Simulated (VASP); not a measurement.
# AlAs in VASP: further runs

AlAs is run at these levels: revPBE+D4, PBE+D3(BJ), PBE; tasks: single point.

Everything below comes from runs of VASP 6.6.1. Logs are shortened: lines on timing, memory, paths and dates and some standing lists are left out, and cuts for length are marked.

## (1) The cell of the first run

It takes space group R3m (No. 160, trigonal). The conventional cell has a = 4.013 Å, b = 4.013 Å, c = 9.831 Å, α = 90.00°, β = 90.00°, γ = 120.00°. Within 3.2 Å of Al (site symmetry 3m) lie 4 As at 2.42 to 2.47 Å. As (site symmetry 3m) has 4 Al at 2.42 to 2.47 Å within 3.2 Å.

## (2) Single point, revPBE+D4

Input file INCAR:

```
PREC = Accurate
ENCUT = 500
EDIFF = 1E-6
ISMEAR = -1
SIGMA = 0.1
LREAL = False
LASPH = True
NELM = 120
ALGO = Normal
ISIF = 2
LWAVE = False
LCHARG = False
GGA = RE
IVDW = 13
NELECT = 7.75
ISYM = 0
NBANDS = 11
GGA_COMPAT = False
```

Input file KPOINTS:

```
Automatic mesh
0
Gamma
  2 2 2
  0.5 0.5 0.5
```

Input file POSCAR:

```
AlAs
1.0
    0.0000000000      2.8379008005      2.8379008005
    2.8379008005      0.0000000000      2.8379008005
    2.8379008005      2.8379008005      0.0000000000
Al As
1 1
Direct
   -0.0020815890     -0.0020815890     -0.0020815890
    0.7520815890      0.7520815890      0.7520815890
```

Potentials or basis: VASP PAW PBE potentials, release 64 (Al, As).

Launch:

```bash
cat potpaw_PBE.64/Al/POTCAR potpaw_PBE.64/As/POTCAR > POTCAR
mpirun -np 1 vasp_std > vasp.out
```

OUTCAR:

```text
PREC = Accurate
   ENCUT = 500
   EDIFF = 1E-6
   ISMEAR = -1
   LREAL = False
   LASPH = True
   NELM = 120
   ISIF = 2
   GGA = RE
   IVDW = 13
   NELECT = 7.75
   ISYM = 0

 ion  position               nearest neighbor table
   1  0.998  0.998  0.998-   2 2.42   2 2.47   2 2.47   2 2.47
   2  0.752  0.752  0.752-   1 2.42   1 2.47   1 2.47   1 2.47

IMPORTANT INFORMATION: All symmetrisations will be switched off!
NOSYMM: (Re-)initialisation of all symmetry stuff for point group C_1.

----------------------------------------------------------------------------------------

                                     Primitive cell

  volume of cell :      45.7111

  direct lattice vectors                    reciprocal lattice vectors
     0.000000000  2.837900800  2.837900800    -0.176186567  0.176186567  0.176186567
     2.837900800  0.000000000  2.837900800     0.176186567 -0.176186567  0.176186567
     2.837900800  2.837900800  0.000000000     0.176186567  0.176186567 -0.176186567

  length of vectors
     4.013397801  4.013397801  4.013397801     0.305164086  0.305164086  0.305164086

  position of ions in fractional coordinates (direct lattice)
     0.997918411  0.997918411  0.997918411
     0.752081589  0.752081589  0.752081589

  ion indices of the primitive-cell ions
   primitive index   ion index
                 1           1
                 2           2

----------------------------------------------------------------------------------------

 KPOINTS: Automatic mesh

Automatic generation of k-mesh.
 Grid dimensions read from file:
 generate k-points for:    2    2    2

 Generating k-lattice:

  Cartesian coordinates                     Fractional coordinates (reciprocal lattice)
    -0.088093284  0.088093284  0.088093284     0.500000000  0.000000000  0.000000000
     0.088093284 -0.088093284  0.088093284     0.000000000  0.500000000  0.000000000
     0.088093284  0.088093284 -0.088093284     0.000000000  0.000000000  0.500000000

  Length of vectors
     0.152582043  0.152582043  0.152582043

  Shift w.r.t. Gamma in fractional coordinates (k-lattice)
     0.500000000  0.500000000  0.500000000

 Subroutine IBZKPT returns following result:
 ===========================================

 Found     16 irreducible k-points:

 Following reciprocal coordinates:
            Coordinates               Weight
  0.250000  0.250000  0.250000      2.000000
  0.250000  0.000000  0.000000      2.000000
  0.000000  0.000000 -0.250000      2.000000
  0.000000  0.250000  0.000000      2.000000
 -0.250000  0.250000  0.250000      2.000000
  0.250000 -0.250000  0.250000      2.000000
  0.250000  0.250000 -0.250000      2.000000
  0.250000  0.000000  0.500000      2.000000
 -0.250000  0.500000  0.500000      2.000000
  0.250000  0.500000  0.000000      2.000000
  0.000000  0.500000 -0.250000      2.000000
  0.500000  0.000000 -0.250000      2.000000
  0.500000  0.500000  0.250000      2.000000
  0.500000 -0.250000  0.500000      2.000000
  0.000000  0.250000  0.500000      2.000000
  0.500000  0.250000  0.000000      2.000000
   k-points           NKPTS =     16   k-points in BZ     NKDIM =     16   number of bands    NBANDS=     11
   number of dos      NEDOS =    301   number of ions     NIONS =      2
   total plane-waves  NPLWV =  27000
   dimension x,y,z NGX =    30 NGY =   30 NGZ =   30
   dimension x,y,z NGXF=    60 NGYF=   60 NGZF=   60
   ions per type =               1   1
   NGX,Y,Z   is equivalent  to a cutoff of  12.43, 12.43, 12.43 a.u.
   NGXF,Y,Z  is equivalent  to a cutoff of  24.85, 24.85, 24.85 a.u.
 SYSTEM =  unknown system
   PREC   = accura    normal or accurate (medium, high low for compatibility)
   ISTART =      0    job   : 0-new  1-cont  2-samecut
   ICHARG =      2    charge: 1-file 2-atom 10-const
   ISPIN  =      1    spin polarized calculation?
   LNONCOLLINEAR =      F non collinear calculations
   LSORBIT =      F    spin-orbit coupling
   LASPH  =      T    aspherical Exc in radial PAW
   ENCUT  =  500.0 eV  36.75 Ry    6.06 a.u.   7.32  7.32  7.32*2*pi/ulx,y,z
   NELM   =    120;   NELMIN=  2; NELMDL= -5     # of ELM steps
   EDIFF  = 0.1E-05   stopping-criterion for ELM
   LREAL  =      F    real-space projection
   EDIFFG = 0.1E-04   stopping-criterion for IOM
   NSW    =      0    number of steps for IOM
   IBRION =     -1    ionic relax: 0-MD 1-quasi-New 2-CG
   NFREE  =      0    steps in history (QN), initial steepest desc. (CG)
   ISIF   =      2    stress and relaxation
   ISYM   =      0    0-nonsym 1-usesym 2-fastsym
   POTIM  = 0.5000    time-step for ionic-motion
   TEBEG  =    0.0;   TEEND  =   0.0 temperature during run
   PSTRESS=    0.0 pullay stress
   NELECT =       7.7500    total number of electrons
   NUPDOWN=      -1.0000    fix difference up-down
   EMIN   =  10.00;   EMAX   =-10.00  energy-range for DOS
   EFERMI =   0.00;   METHOD = LEGACY
   ISMEAR =    -1;   SIGMA  =   0.10  broadening in eV -4-tet -1-fermi 0-gaus
   EFERMI_NEDOS =   21; number of points for ismear=-14 and -15
   IALGO  =     38    algorithm
   IMIX   =      4    mixing-type and parameters
     AMIX     =   0.40;   BMIX     =  1.00
     AMIX_MAG =   1.60;   BMIX_MAG =  1.00
  volume/ion in A,a.u.               =      22.86       154.24
  Fermi-wavevector in a.u.,A,eV,Ry     =   0.906083  1.712249 11.170209  0.820987
  Thomas-Fermi vector in A             =   2.029729
   LORBIT       =      0    0 simple, 1 ext, 2 COOP (PROOUT), +10 PAW based schemes
   GGA     = RE    functional components
   LHFCALC =     F    Hartree Fock is set to
   AEXX    =    0.0000 exact exchange contribution
   IVDW    =    13    specifies the selected vdW correction
   LEPSILON=     F    determine dielectric tensor
   LRPA    =     F    only Hartree local field effects (RPA)
 non-spin polarized calculation
  energy-cutoff  :      500.00
  volume of cell :       45.71
 maximum number of plane-waves:      1164
 NGX is ok and might be reduce to    30
   NGX = 15   NGY = 15   NGZ = 15

 number of electron       7.7500000 magnetization

 Free energy of the ion-electron system (eV)
  ---------------------------------------------------
  ext. energy  EPLUGINS =         0.00000000
  ---------------------------------------------------
  free energy    TOTEN  =        -9.69180177 eV

  energy without entropy =       -9.63846885  energy(sigma->0) =       -9.66513531

 E-fermi :   3.5196     XC(G=0):  -8.7928

 val. band max:        3.4555074169   @ k =   0.0000   0.2500   0.0000
 cond. band min:       6.5923554156   @ k =   0.5000   0.0000  -0.2500
 fundamental gap:      3.1368479987
 Fermi energy:         3.5196497810

 k-point     1 :       0.2500    0.2500    0.2500
  band No.  band energies     occupation
      1      -7.3422      2.00000
      2       0.4978      2.00000
      3       3.4349      1.40027
      4       3.4349      1.40027
      5       6.6556      0.00000
      6       8.9086      0.00000
      7       8.9086      0.00000
      8      10.4087      0.00000
      9      12.2273      0.00000
     10      12.2273      0.00000
     11      13.5924      0.00000

 k-point     2 :       0.2500    0.0000    0.0000
  band No.  band energies     occupation
      1      -7.3500      2.00000
      2       0.5941      2.00000
      3       3.3221      1.75638
      4       3.4555      1.31015
      5       6.6005      0.00000
      6       8.7940      0.00000
      7       8.9592      0.00000
      8      10.4275      0.00000
      9      12.2831      0.00000
     10      12.3397      0.00000
     11      13.5704      0.00000

 k-point     3 :       0.0000    0.0000   -0.2500
  band No.  band energies     occupation
      1      -7.3500      2.00000
      2       0.5941      2.00000
      3       3.3221      1.75638
      4       3.4555      1.31015
      5       6.6005      0.00000
      6       8.7940      0.00000
      7       8.9592      0.00000
      8      10.4275      0.00000
      9      12.2831      0.00000
     10      12.3397      0.00000
     11      13.5704      0.00000

 k-point     4 :       0.0000    0.2500    0.0000
  band No.  band energies     occupation
      1      -7.3500      2.00000
      2       0.5941      2.00000
      3       3.3221      1.75638
      4       3.4555      1.31015
      5       6.6005      0.00000
      6       8.7940      0.00000
      7       8.9592      0.00000
      8      10.4275      0.00000
      9      12.2831      0.00000
     10      12.3397      0.00000
     11      13.5704      0.00000

 k-point     5 :      -0.2500    0.2500    0.2500
  band No.  band energies     occupation
      1      -6.3186      2.00000
      2      -1.0316      2.00000
      3       1.1681      2.00000
      4       2.3352      1.99999
      5       6.6637      0.00000
      6       9.1287      0.00000
      7      10.3596      0.00000
      8      10.8153      0.00000
      9      14.3724      0.00000
     10      15.4396      0.00000
     11      16.9099      0.00000

 k-point     6 :       0.2500   -0.2500    0.2500
  band No.  band energies     occupation
      1      -6.3186      2.00000
      2      -1.0316      2.00000
      3       1.1681      2.00000
      4       2.3352      1.99999
      5       6.6638      0.00000
      6       9.1287      0.00000
      7      10.3596      0.00000
      8      10.8153      0.00000
      9      14.3724      0.00000
     10      15.4396      0.00000
     11      16.9099      0.00000

 k-point     7 :       0.2500    0.2500   -0.2500
  band No.  band energies     occupation
      1      -6.3186      2.00000
      2      -1.0316      2.00000
      3       1.1681      2.00000
      4       2.3352      1.99999
      5       6.6637      0.00000
      6       9.1287      0.00000
      7      10.3596      0.00000
      8      10.8153      0.00000
      9      14.3724      0.00000
     10      15.4396      0.00000
     11      16.9101      0.00000

 k-point     8 :       0.2500    0.0000    0.5000
  band No.  band energies     occupation
      1      -6.3181      2.00000
      2      -1.0528      2.00000
      3       1.2566      2.00000
      4       2.2715      1.99999
      5       6.5924      0.00000
      6       9.1843      0.00000
      7      10.3523      0.00000
      8      10.9257      0.00000
      9      14.3123      0.00000
     10      15.3860      0.00000
     11      16.8650      0.00000

 k-point     9 :      -0.2500    0.5000    0.5000
  band No.  band energies     occupation
      1      -6.3030      2.00000
      2      -1.1334      2.00000
      3       1.2677      2.00000
      4       2.3254      1.99999
      5       6.6628      0.00000
      6       9.1230      0.00000
      7      10.3865      0.00000
      8      10.9319      0.00000
      9      14.3210      0.00000
     10      15.3503      0.00000
     11      16.9253      0.00000

 k-point    10 :       0.2500    0.5000    0.0000
  band No.  band energies     occupation
      1      -6.3181      2.00000
      2      -1.0528      2.00000
      3       1.2566      2.00000
      4       2.2715      1.99999
      5       6.5924      0.00000
      6       9.1843      0.00000
      7      10.3523      0.00000
      8      10.9257      0.00000
      9      14.3123      0.00000
     10      15.3860      0.00000
     11      16.8650      0.00000

 k-point    11 :       0.0000    0.5000   -0.2500
  band No.  band energies     occupation
      1      -6.3181      2.00000
      2      -1.0528      2.00000
      3       1.2566      2.00000
      4       2.2715      1.99999
      5       6.5924      0.00000
      6       9.1843      0.00000
      7      10.3523      0.00000
      8      10.9257      0.00000
      9      14.3123      0.00000
     10      15.3860      0.00000
     11      16.8650      0.00000

 k-point    12 :       0.5000    0.0000   -0.2500
  band No.  band energies     occupation
      1      -6.3181      2.00000
      2      -1.0528      2.00000
      3       1.2566      2.00000
      4       2.2715      1.99999
      5       6.5924      0.00000
      6       9.1843      0.00000
      7      10.3523      0.00000
      8      10.9257      0.00000
      9      14.3123      0.00000
     10      15.3860      0.00000
     11      16.8653      0.00000

 k-point    13 :       0.5000    0.5000    0.2500
  band No.  band energies     occupation
      1      -6.3030      2.00000
      2      -1.1334      2.00000
      3       1.2677      2.00000
      4       2.3254      1.99999
      5       6.6628      0.00000
      6       9.1230      0.00000
      7      10.3865      0.00000
      8      10.9319      0.00000
      9      14.3210      0.00000
     10      15.3503      0.00000
     11      16.9062      0.00000

 k-point    14 :       0.5000   -0.2500    0.5000
  band No.  band energies     occupation
      1      -6.3030      2.00000
      2      -1.1334      2.00000
      3       1.2677      2.00000
      4       2.3254      1.99999
      5       6.6628      0.00000
      6       9.1230      0.00000
      7      10.3865      0.00000
      8      10.9319      0.00000
      9      14.3210      0.00000
     10      15.3503      0.00000
     11      16.9056      0.00000

 k-point    15 :       0.0000    0.2500    0.5000
  band No.  band energies     occupation
      1      -6.3181      2.00000
      2      -1.0528      2.00000
      3       1.2566      2.00000
      4       2.2715      1.99999
      5       6.5924      0.00000
      6       9.1843      0.00000
      7      10.3523      0.00000
      8      10.9257      0.00000
      9      14.3123      0.00000
     10      15.3860      0.00000
     11      16.8650      0.00000

 k-point    16 :       0.5000    0.2500    0.0000
  band No.  band energies     occupation
      1      -6.3181      2.00000
      2      -1.0528      2.00000
      3       1.2566      2.00000
      4       2.2715      1.99999
      5       6.5924      0.00000
      6       9.1843      0.00000
      7      10.3523      0.00000
      8      10.9257      0.00000
      9      14.3123      0.00000
     10      15.3860      0.00000
     11      16.8651      0.00000

------------------------ aborting loop because EDIFF is reached ----------------------------------------

  DFT-D4 for vdW energy calculation

  Edisp (eV):   -1.12467

  FORCE on cell =-STRESS in cart. coord.  units (eV):
  Direction    XX          YY          ZZ          XY          YZ          ZX
  --------------------------------------------------------------------------------------
  -------------------------------------------------------------------------------------
  Total      -2.23159    -2.23159    -2.23159     0.28448     0.28448     0.28447
  in kB     -78.21731   -78.21731   -78.21729     9.97090     9.97112     9.97075
  external pressure =      -78.22 kB  Pullay stress =        0.00 kB

 VOLUME and BASIS-vectors are now :
 -----------------------------------------------------------------------------
  energy-cutoff  :      500.00
  volume of cell :       45.71
      direct lattice vectors                 reciprocal lattice vectors
     0.000000000  2.837900800  2.837900800    -0.176186567  0.176186567  0.176186567
     2.837900800  0.000000000  2.837900800     0.176186567 -0.176186567  0.176186567
     2.837900800  2.837900800  0.000000000     0.176186567  0.176186567 -0.176186567

 POSITION                                       TOTAL-FORCE (eV/Angst)
 -----------------------------------------------------------------------------------
      5.66399      5.66399      5.66399         0.129071      0.129068      0.129069
      4.26867      4.26867      4.26867        -0.129071     -0.129068     -0.129069
 -----------------------------------------------------------------------------------
    total drift:                                0.000011      0.000011      0.000011

  FREE ENERGIE OF THE ION-ELECTRON SYSTEM (eV)
  ---------------------------------------------------
  free  energy   TOTEN  =       -10.8164710655 eV

  energy  without entropy=      -10.7631381540  energy(sigma->0) =      -10.78980461
```

It took 18 s on 1 thread of Intel Xeon 8259CL, shared host; peak memory 0.16 GiB.

Results:

```
Free energy                : -10.8165 eV
Largest force              : 0.224 eV/Å
Dispersion energy per atom : -0.562 eV
```

Forces on the atoms (eV/Å):
```
Al   0.129  0.129  0.129
As  -0.129 -0.129 -0.129
```

Caveat: the k points lie up to 0.96 Å⁻¹ apart; the cell carries a net charge on a neutralising background, which shifts energy and pressure; the cell is charged against a uniform background, so pressure and absolute levels hang on convention; the PAW data sets were made with another functional, which shifts forces and pressure a little.

## (3) Single point, PBE+D3(BJ)

This run uses another cell than the first one, of 17.14 Å³/atom, 0.750 times its volume.

Input file INCAR:

```
ALGO = Normal
EDIFF = 1E-6
ENCUT = 500
GGA = PE
GGA_COMPAT = False
ISIF = 2
ISMEAR = 0
IVDW = 12
LASPH = True
LCHARG = False
LREAL = False
LWAVE = False
NBANDS = 11
NELM = 120
PREC = Accurate
SIGMA = 0.01
```

Input file KPOINTS:

```
k-points
0
Gamma
  4 4 4
```

Input file POSCAR:

```
AlAs
1.0
    0.0000000000      2.5784039925      2.5784039925
    2.5784039925      0.0000000000      2.5784039925
    2.5784039925      2.5784039925      0.0000000000
Al As
1 1
Direct
    0.0000000000      0.0000000000      0.0000000000
    0.7500000000      0.7500000000      0.7500000000
```

Potentials or basis: VASP PAW PBE potentials, release 64 (Al, As).

Launch:

```bash
cat potpaw_PBE.64/Al/POTCAR potpaw_PBE.64/As/POTCAR > POTCAR
mpirun -np 1 vasp_std > vasp.out
```

Run time: 9.7 s. Hardware: 1 thread of Intel Xeon 8259CL, shared host; peak memory 0.16 GiB.

It converged, with:

```yaml
Free_energy: -8.8184 eV
Pressure: 38.4 GPa
Band_gap_on_the_k_mesh: 0.77 eV, indirect (least direct gap 3.66 eV)
Dispersion_energy_per_atom: -0.425 eV
```

Levels at points of the mesh, in eV from the valence-band top:
| k point | band 1 | band 2 | band 3 | band 4 | band 5 | band 6 | band 7 | band 8 |
| --- | --- | --- | --- | --- | --- | --- | --- | --- |
| (0.00, 0.00, 0.00) | -13.72 | 0.00 | 0.00 | 0.00 | 4.44 | 4.75 | 4.75 | 4.75 |
| (0.50, 0.00, 0.00) | -11.54 | -7.06 | -1.03 | -1.03 | 3.26 | 4.77 | 4.77 | 8.12 |
| (0.50, 0.50, 0.00) | -10.67 | -6.59 | -2.88 | -2.88 | 0.77 | 2.19 | 12.44 | 12.44 |

Caveat: the k points lie up to 0.53 Å⁻¹ apart. A k mesh can miss the band edges.

## (4) Single point, PBE

Input file INCAR:

```
ALGO = Normal
EDIFF = 1E-6
ENCUT = 500
GGA = PE
GGA_COMPAT = False
ISIF = 2
ISMEAR = 0
LASPH = True
LCHARG = True
LELF = True
LREAL = False
LVHAR = True
LWAVE = False
NBANDS = 11
NELM = 120
PREC = Accurate
SIGMA = 0.1
```

KPOINTS is that of step 3.

Input file POSCAR:

```
AlAs
1.0
    0.0000000000      2.8379008005      2.8379008005
    2.8379008005      0.0000000000      2.8379008005
    2.8379008005      2.8379008005      0.0000000000
Al As
1 1
Direct
    0.0000000000      0.0000000000      0.0000000000
    0.7500000000      0.7500000000      0.7500000000
```

Launch:

```bash
cat potpaw_PBE.64/Al/POTCAR potpaw_PBE.64/As/POTCAR > POTCAR
mpirun -np 1 vasp_std > vasp.out
```

Wall time 12 s (1 thread of Intel Xeon 8259CL, shared host); peak memory 0.16 GiB.

It converged, with:

| Quantity | Value |
| --- | --- |
| Free energy | -9.2639 eV |
| Pressure | 2.4 GPa |
| Band gap on the k mesh | 1.42 eV, indirect (least direct gap 1.99 eV) |

Levels at points of the mesh, in eV from the valence-band top:
```csv
k point,band 1,band 2,band 3,band 4,band 5,band 6,band 7,band 8
"(0.00, 0.00, 0.00)",-11.82,0.00,0.00,0.00,1.99,4.25,4.25,4.25
"(0.50, 0.00, 0.00)",-10.41,-5.55,-0.82,-0.82,2.10,4.65,4.65,7.72
"(0.50, 0.50, 0.00)",-9.86,-5.42,-2.17,-2.17,1.42,2.27,10.26,10.26
```

Caveat: the k points lie up to 0.48 Å⁻¹ apart. A k mesh can miss the band edges.
